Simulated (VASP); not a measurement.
# Ni (Fm-3m) in VASP: a series of runs

Ni is run at these levels: r2SCAN; tasks: single point.

Program: VASP 6.6.1. These are calculated values, not measurements. Logs are shortened: lines on timing, memory, paths and dates and some standing lists are left out, and cuts for length are marked.

### 1 The cell of the first run

It takes space group Fm-3m (No. 225, cubic). Conventional cell: a = 3.466 Å, b = 3.466 Å, c = 3.466 Å, α = 90.00°, β = 90.00°, γ = 90.00°. Within 3.2 Å of Ni (site symmetry m-3m) lie 12 Ni at 2.45 Å.

### 2 Single point, r2SCAN

File POSCAR:

```
Ni
1.0
    0.0000000000      1.7330608651      1.7330608651
    1.7330608651      0.0000000000      1.7330608651
    1.7330608651      1.7330608651      0.0000000000
Ni
1
Direct
    0.0000000000      0.0000000000      0.0000000000
```

File INCAR.step1:

```
  PREC = Accurate
  ENCUT = 520
  ISMEAR = 1
  SIGMA = 0.6
  LREAL = False
  LASPH = True
  NELM = 60
  NBANDS = 11
  GGA = PE
  ALGO = Normal
  EDIFF = 1E-4
  LWAVE = True
  LCHARG = False
```

File INCAR.step2:

```
  PREC = Accurate
  ENCUT = 520
  EDIFF = 1E-6
  ISMEAR = 1
  SIGMA = 0.6
  LREAL = False
  LASPH = True
  NELM = 60
  ALGO = Normal
  ISIF = 2
  LWAVE = False
  LCHARG = True
  METAGGA = R2SCAN
  LMIXTAU = True
  LELF = True
  LVHAR = True
  NBANDS = 11
  ISTART = 1
```

File KPOINTS:

```
regular mesh
0
Gamma
  15 15 15
```

Potentials or basis: VASP PAW PBE potentials, release 64 (Ni).

Launch:

```sh
$ cat potpaw_PBE.64/Ni/POTCAR > POTCAR
$ cp INCAR.step1 INCAR
$ mpirun -np 1 vasp_std > vasp.out
$ cp INCAR.step2 INCAR
$ mpirun -np 1 vasp_std > vasp.out
```

OUTCAR:

```text
PREC = Accurate
   ENCUT = 520
   EDIFF = 1E-6
   ISMEAR = 1
   LREAL = False
   LASPH = True
   NELM = 60
   ISIF = 2
   METAGGA = R2SCAN
   ISTART = 1

 ion  position               nearest neighbor table
   1  0.000  0.000  0.000-

  LATTYP: Found a face centered cubic cell.
 ALAT       =     3.4661217302

  Lattice vectors:

 A1 = (   0.0000000000,   1.7330608651,   1.7330608651)
 A2 = (   1.7330608651,   0.0000000000,   1.7330608651)
 A3 = (   1.7330608651,   1.7330608651,   0.0000000000)

Analysis of symmetry for initial positions (statically):
=====================================================================
 Subroutine PRICEL returns:
 Original cell was already a primitive cell.

 Routine SETGRP: Setting up the symmetry group for a
 face centered cubic supercell.

 Subroutine GETGRP returns: Found 48 space group operations
 (whereof 48 operations were pure point group operations)
 out of a pool of 48 trial point group operations.

The static configuration has the point symmetry O_h .

Analysis of symmetry for dynamics (positions and initial velocities):
=====================================================================
 Subroutine PRICEL returns:
 Original cell was already a primitive cell.

 Routine SETGRP: Setting up the symmetry group for a
 face centered cubic supercell.

 Subroutine GETGRP returns: Found 48 space group operations
 (whereof 48 operations were pure point group operations)
 out of a pool of 48 trial point group operations.

The dynamic configuration has the point symmetry O_h .

 Subroutine INISYM returns: Found 48 space group operations
 (whereof 48 operations are pure point group operations),
 and found     1 'primitive' translations

----------------------------------------------------------------------------------------

                                     Primitive cell

  volume of cell :      10.4105

  direct lattice vectors                    reciprocal lattice vectors
     0.000000000  1.733060865  1.733060865    -0.288506890  0.288506890  0.288506890
     1.733060865  0.000000000  1.733060865     0.288506890 -0.288506890  0.288506890
     1.733060865  1.733060865  0.000000000     0.288506890  0.288506890 -0.288506890

  length of vectors
     2.450918180  2.450918180  2.450918180     0.499708591  0.499708591  0.499708591

  position of ions in fractional coordinates (direct lattice)
     0.000000000  0.000000000  0.000000000

  ion indices of the primitive-cell ions
   primitive index   ion index
                 1           1

----------------------------------------------------------------------------------------

 KPOINTS: regular mesh

Automatic generation of k-mesh.
 Grid dimensions read from file:
 generate k-points for:   15   15   15

 Generating k-lattice:

  Cartesian coordinates                     Fractional coordinates (reciprocal lattice)
    -0.019233793  0.019233793  0.019233793     0.066666667  0.000000000  0.000000000
     0.019233793 -0.019233793  0.019233793     0.000000000  0.066666667  0.000000000
     0.019233793  0.019233793 -0.019233793     0.000000000  0.000000000  0.066666667

  Length of vectors
     0.033313906  0.033313906  0.033313906

  Shift w.r.t. Gamma in fractional coordinates (k-lattice)
     0.000000000  0.000000000  0.000000000

 Subroutine IBZKPT returns following result:
 ===========================================

 Found    120 irreducible k-points:

 Following reciprocal coordinates:
            Coordinates               Weight
  0.000000  0.000000  0.000000      1.000000
  0.066667  0.000000  0.000000      8.000000
  0.133333  0.000000  0.000000      8.000000
  0.200000  0.000000  0.000000      8.000000
  0.266667  0.000000  0.000000      8.000000
  0.333333  0.000000  0.000000      8.000000
[... 16 lines left out ...]
  0.133333  0.133333  0.000000      6.000000
  0.200000  0.133333  0.000000     24.000000
 [... further k-points ...]
   k-points           NKPTS =    120   k-points in BZ     NKDIM =    120   number of bands    NBANDS=     11
   number of dos      NEDOS =    301   number of ions     NIONS =      1
   total plane-waves  NPLWV =   5832
   dimension x,y,z NGX =    18 NGY =   18 NGZ =   18
   dimension x,y,z NGXF=    36 NGYF=   36 NGZF=   36
   ions per type =               1
   NGX,Y,Z   is equivalent  to a cutoff of  12.21, 12.21, 12.21 a.u.
   NGXF,Y,Z  is equivalent  to a cutoff of  24.42, 24.42, 24.42 a.u.
 SYSTEM =  unknown system
   PREC   = accura    normal or accurate (medium, high low for compatibility)
   ISTART =      1    job   : 0-new  1-cont  2-samecut
   ICHARG =      0    charge: 1-file 2-atom 10-const
   ISPIN  =      1    spin polarized calculation?
   LNONCOLLINEAR =      F non collinear calculations
   LSORBIT =      F    spin-orbit coupling
   LASPH  =      T    aspherical Exc in radial PAW
   ENCUT  =  520.0 eV  38.22 Ry    6.18 a.u.   4.56  4.56  4.56*2*pi/ulx,y,z
   NELM   =     60;   NELMIN=  2; NELMDL=  0     # of ELM steps
   EDIFF  = 0.1E-05   stopping-criterion for ELM
   LREAL  =      F    real-space projection
   EDIFFG = 0.1E-04   stopping-criterion for IOM
   NSW    =      0    number of steps for IOM
   IBRION =     -1    ionic relax: 0-MD 1-quasi-New 2-CG
   NFREE  =      0    steps in history (QN), initial steepest desc. (CG)
   ISIF   =      2    stress and relaxation
   ISYM   =      2    0-nonsym 1-usesym 2-fastsym
   POTIM  = 0.5000    time-step for ionic-motion
   TEBEG  =    0.0;   TEEND  =   0.0 temperature during run
   PSTRESS=    0.0 pullay stress
   NELECT =      10.0000    total number of electrons
   NUPDOWN=      -1.0000    fix difference up-down
   EMIN   =  10.00;   EMAX   =-10.00  energy-range for DOS
   EFERMI =   0.00;   METHOD = LEGACY
   ISMEAR =     1;   SIGMA  =   0.60  broadening in eV -4-tet -1-fermi 0-gaus
   EFERMI_NEDOS =   21; number of points for ismear=-14 and -15
   IALGO  =     38    algorithm
   IMIX   =      4    mixing-type and parameters
     AMIX     =   0.40;   BMIX     =  1.00
     AMIX_MAG =   1.60;   BMIX_MAG =  1.00
  volume/ion in A,a.u.               =      10.41        70.25
  Fermi-wavevector in a.u.,A,eV,Ry     =   1.615292  3.052459 35.499885  2.609168
  Thomas-Fermi vector in A             =   2.710063
   LORBIT       =      0    0 simple, 1 ext, 2 COOP (PROOUT), +10 PAW based schemes
   METAGGA = R2SCAN    functional components
   LHFCALC =     F    Hartree Fock is set to
   AEXX    =    0.0000 exact exchange contribution
   IVDW    =     0    specifies the selected vdW correction
   LEPSILON=     F    determine dielectric tensor
   LRPA    =     F    only Hartree local field effects (RPA)
 non-spin polarized calculation
 Methfessel and Paxton  Order N= 1 SIGMA  =   0.60
  energy-cutoff  :      520.00
  volume of cell :       10.41
 maximum number of plane-waves:       295
   NGX =  9   NGY =  9   NGZ =  9

 number of electron       9.9999995 magnetization

 Free energy of the ion-electron system (eV)
  ---------------------------------------------------
  ext. energy  EPLUGINS =         0.00000000
  ---------------------------------------------------
  free energy    TOTEN  =       -11.85879477 eV

  energy without entropy =      -11.80960860  energy(sigma->0) =      -11.84239938

 E-fermi :   9.6387     XC(G=0): -14.6587

 val. band max:        9.6317172764   @ k =  -0.3333   0.0667   0.0000
 cond. band min:       9.6387276090   @ k =   0.4667   0.2667   0.0000
 fundamental gap:      0.0070103326
 Fermi energy:         9.6386546294

 k-point     1 :       0.0000    0.0000    0.0000
  band No.  band energies     occupation
      1       0.1291      2.00000
      2       7.6051      2.00002
      3       7.6051      2.00002
      4       7.6051      2.00002
      5       8.7222      2.05282
      6       8.7222      2.05282
      7      34.7592      0.00000
      8      39.4313      0.00000
      9      39.4313      0.00000
     10      39.4314      0.00000
     11      42.3350      0.00000

 k-point     2 :       0.0667    0.0000    0.0000
  band No.  band energies     occupation
      1       0.3158      2.00000
      2       7.5517      2.00001
      3       7.6479      2.00003
      4       7.6479      2.00003
      5       8.7039      2.05003
      6       8.7039      2.05003
      7      34.1930      0.00000
      8      37.2931      0.00000
      9      38.9884      0.00000
     10      38.9885      0.00000
     11      42.9765      0.00000

 k-point     3 :       0.1333    0.0000    0.0000
  band No.  band energies     occupation
      1       0.8641      2.00000
      2       7.4123      2.00000
      3       7.7487      2.00008
      4       7.7487      2.00008
      5       8.6761      2.04574
      6       8.6761      2.04574
      7      31.5637      0.00000
      8      35.9937      0.00000
      9      38.2237      0.00000
     10      38.2238      0.00000
     11      43.5994      0.00000

 k-point     4 :       0.2000    0.0000    0.0000
  band No.  band energies     occupation
      1       1.7314      2.00000
      2       7.2502      2.00000
      3       7.8196      2.00016
      4       7.8197      2.00016
      5       8.7226      2.05289
      6       8.7226      2.05289
      7      28.0124      0.00000
      8      35.4403      0.00000
      9      37.5507      0.00000
     10      37.5509      0.00000
     11      43.7397      0.00000

 k-point     5 :       0.2667    0.0000    0.0000
  band No.  band energies     occupation
      1       2.8147      2.00000
      2       7.1825      2.00000
      3       7.7826      2.00011
      4       7.7827      2.00011
      5       8.9098      2.07088
      6       8.9098      2.07088
      7      24.5038      0.00000
      8      34.7989      0.00000
      9      37.0521      0.00000
     10      37.0522      0.00000
     11      42.5517      0.00000
[... 211 lines left out ...]
 k-point    21 :      -0.1333    0.0667    0.0000
  band No.  band energies     occupation
      1       1.2790      2.00000
      2       7.2948      2.00000
      3       7.8119      2.00015
      4       7.8321      2.00018
      5       8.5327      2.02565
      6       8.8132      2.06525
      7      30.4999      0.00000
      8      33.6196      0.00000
      9      37.9109      0.00000
     10      40.1569      0.00000
     11      41.7732      0.00000

 k-point    22 :      -0.0667    0.0667    0.0000
  band No.  band energies     occupation
      1       0.6230      2.00000
      2       7.4561      2.00000
      3       7.7108      2.00005
      4       7.7275      2.00006
      5       8.6159      2.03670
      6       8.7448      2.05622
      7      33.2691      0.00000
      8      35.2389      0.00000
      9      37.9579      0.00000
     10      40.0980      0.00000
     11      42.5028      0.00000

 k-point    23 :       0.1333    0.1333    0.0000
  band No.  band energies     occupation
      1       1.1042      2.00000
      2       7.2411      2.00000
      3       7.8882      2.00029
      4       7.8883      2.00029
      5       8.4074      2.01346
      6       8.8480      2.06857
      7      33.3412      0.00000
      8      34.9700      0.00000
      9      34.9700      0.00000
     10      36.0022      0.00000
     11      43.6492      0.00000

 k-point    24 :       0.2000    0.1333    0.0000
  band No.  band energies     occupation
      1       1.7398      2.00000
      2       7.0608      2.00000
      3       7.9698      2.00060
      4       8.0225      2.00093
      5       8.3607      2.01027
      6       8.9207      2.07066
      7      30.8647      0.00000
      8      33.7911      0.00000
      9      33.8988      0.00000
     10      36.4328      0.00000
     11      41.8505      0.00000

 [... further k-points ...]
[... 5 lines left out ...]
  --------------------------------------------------------------------------------------
  -------------------------------------------------------------------------------------
  Total        0.0196115      0.0196115      0.0196115     -0.0000000     -0.0000000      0.0000000
  in kB        3.0182125      3.0182125      3.0182125     -0.0000000     -0.0000000      0.0000000
  external PRESSURE =       3.0182125 kB  Pullay stress =       0.0000000 kB

 VOLUME and BASIS-vectors are now :
 -----------------------------------------------------------------------------
  energy-cutoff  :      520.00
  volume of cell :       10.41
      direct lattice vectors                 reciprocal lattice vectors
     0.000000000  1.733060865  1.733060865    -0.288506890  0.288506890  0.288506890
     1.733060865  0.000000000  1.733060865     0.288506890 -0.288506890  0.288506890
     1.733060865  1.733060865  0.000000000     0.288506890  0.288506890 -0.288506890

 POSITION                                       TOTAL-FORCE (eV/Angst)
 -----------------------------------------------------------------------------------
      0.00000      0.00000      0.00000         0.000000      0.000000      0.000000
 -----------------------------------------------------------------------------------
    total drift:                                0.000000     -0.000000      0.000000

  FREE ENERGIE OF THE ION-ELECTRON SYSTEM (eV)
  ---------------------------------------------------
  free  energy   TOTEN  =       -11.8587947730 eV

  energy  without entropy=      -11.8096086024  energy(sigma->0) =      -11.84239938
```

It took 30 s on 1 thread of AMD EPYC 9R45 (Zen 5), shared host; peak memory 0.1 GiB.

Results:

| Property | Result |
| --- | --- |
| Free energy | -11.8588 eV |
| Pressure | 0.3 GPa |
| Band gap on the k mesh | zero (band 5 reaches 9.79 eV, above the bottom of band 6 at 8.68 eV) |

Caveat: the PAW data sets were made with another functional, which shifts forces and pressure a little; the run has no spin polarisation.

### 3 Single point, r2SCAN

POSCAR is that of step 2.

File INCAR.step1:

```
SYSTEM = Ni
ALGO = Normal ; EDIFF = 1E-4
ENCUT = 520 ; GGA = PE
ISMEAR = 1 ; LASPH = .True.
LCHARG = .False. ; LREAL = .False.
LWAVE = .True. ; NBANDS = 11
NELM = 60 ; PREC = Accurate
SIGMA = 1.0
```

File INCAR.step2:

```
SYSTEM = Ni
ALGO = Normal ; EDIFF = 1E-6
ENCUT = 520 ; ISIF = 2
ISMEAR = 1 ; ISTART = 1
LASPH = .True. ; LCHARG = .False.
LMIXTAU = .True. ; LREAL = .False.
LWAVE = .False. ; METAGGA = R2SCAN
NBANDS = 11 ; NELM = 60
PREC = Accurate ; SIGMA = 1.0
```

File KPOINTS:

```
k-points
0
Gamma
  15 15 15
  0 0 0
```

Potentials or basis: VASP PAW PBE potentials, release 64 (Ni).

Launch:

```sh
$ cat potpaw_PBE.64/Ni/POTCAR > POTCAR
$ cp INCAR.step1 INCAR
$ mpirun -np 1 vasp_std > vasp.out
$ cp INCAR.step2 INCAR
$ mpirun -np 1 vasp_std > vasp.out
```

OUTCAR:

```text
SYSTEM = Ni
   EDIFF = 1E-6
   ENCUT = 520
   ISIF = 2
   ISMEAR = 1
   ISTART = 1
   LASPH = .True.
   LREAL = .False.
   METAGGA = R2SCAN
   NELM = 60
   PREC = Accurate

 ion  position               nearest neighbor table
   1  0.000  0.000  0.000-

  LATTYP: Found a face centered cubic cell.
 ALAT       =     3.4661217302

  Lattice vectors:

 A1 = (   0.0000000000,   1.7330608651,   1.7330608651)
 A2 = (   1.7330608651,   0.0000000000,   1.7330608651)
 A3 = (   1.7330608651,   1.7330608651,   0.0000000000)

[... 506 lines left out ...]
      4       8.0036      2.03877
      5       8.3462      2.06752
      6       8.9065      1.96845
      7      30.8616      0.00000
      8      33.7883      0.00000
      9      33.8980      0.00000
     10      36.4316      0.00000
     11      41.8484      0.00000

 [... further k-points ...]
[... 5 lines left out ...]
  --------------------------------------------------------------------------------------
  -------------------------------------------------------------------------------------
  Total       -0.0030463     -0.0030463     -0.0030463      0.0000000      0.0000000      0.0000000
  in kB       -0.4688211     -0.4688211     -0.4688211      0.0000000      0.0000000      0.0000000
  external PRESSURE =      -0.4688211 kB  Pullay stress =       0.0000000 kB

 VOLUME and BASIS-vectors are now :
 -----------------------------------------------------------------------------
  energy-cutoff  :      520.00
  volume of cell :       10.41
      direct lattice vectors                 reciprocal lattice vectors
     0.000000000  1.733060865  1.733060865    -0.288506890  0.288506890  0.288506890
     1.733060865  0.000000000  1.733060865     0.288506890 -0.288506890  0.288506890
     1.733060865  1.733060865  0.000000000     0.288506890  0.288506890 -0.288506890

 POSITION                                       TOTAL-FORCE (eV/Angst)
 -----------------------------------------------------------------------------------
      0.00000      0.00000      0.00000        -0.000000     -0.000000      0.000000
 -----------------------------------------------------------------------------------
    total drift:                                0.000000     -0.000000      0.000000

  FREE ENERGIE OF THE ION-ELECTRON SYSTEM (eV)
  ---------------------------------------------------
  free  energy   TOTEN  =       -11.8892028137 eV

  energy  without entropy=      -11.8217462489  energy(sigma->0) =      -11.86671729
```

OSZICAR.step1:

```text
N       E                     dE             d eps       ncg     rms          rms(c)
DAV:   1     0.280208515412E+02    0.28021E+02   -0.50116E+03  2736   0.126E+03
DAV:   2    -0.561430974136E+01   -0.33635E+02   -0.31846E+02  2724   0.171E+02
DAV:   3    -0.651973636932E+01   -0.90543E+00   -0.89737E+00  2897   0.323E+01
DAV:   4    -0.652682092536E+01   -0.70846E-02   -0.70827E-02  2992   0.259E+00
DAV:   5    -0.652696362210E+01   -0.14270E-03   -0.14269E-03  2943   0.352E-01    0.102E+01
DAV:   6    -0.577892594601E+01    0.74804E+00   -0.14193E+01  3215   0.537E+01    0.549E+00
DAV:   7    -0.548961399142E+01    0.28931E+00   -0.23274E+00  3165   0.203E+01    0.188E+00
DAV:   8    -0.547110344773E+01    0.18511E-01   -0.26752E-02  3793   0.164E+00    0.502E-01
DAV:   9    -0.546932520609E+01    0.17782E-02   -0.18715E-03  3843   0.301E-01    0.722E-02
DAV:  10    -0.546934144816E+01   -0.16242E-04   -0.17062E-05  1560   0.436E-02
   1 F= -.54693414E+01 E0= -.54457412E+01  d E =-.708007E-01
```

Run time: 31 s. Hardware: 1 thread of AMD EPYC 9R45 (Zen 5), shared host; peak memory 0.1 GiB.

Results:

```yaml
Free_energy: -11.8892 eV
Pressure: 0.0 GPa
Band_gap_on_the_k_mesh: zero (band 5 reaches 9.76 eV, above the bottom of band 6 at 8.66 eV)
```

Caveat: the PAW data sets were made with another functional, which shifts forces and pressure a little; the run has no spin polarisation. Spin polarisation is off, so any magnetic state and its effect on volume and gap are missing.

(Part 1 of 2 ends here.)
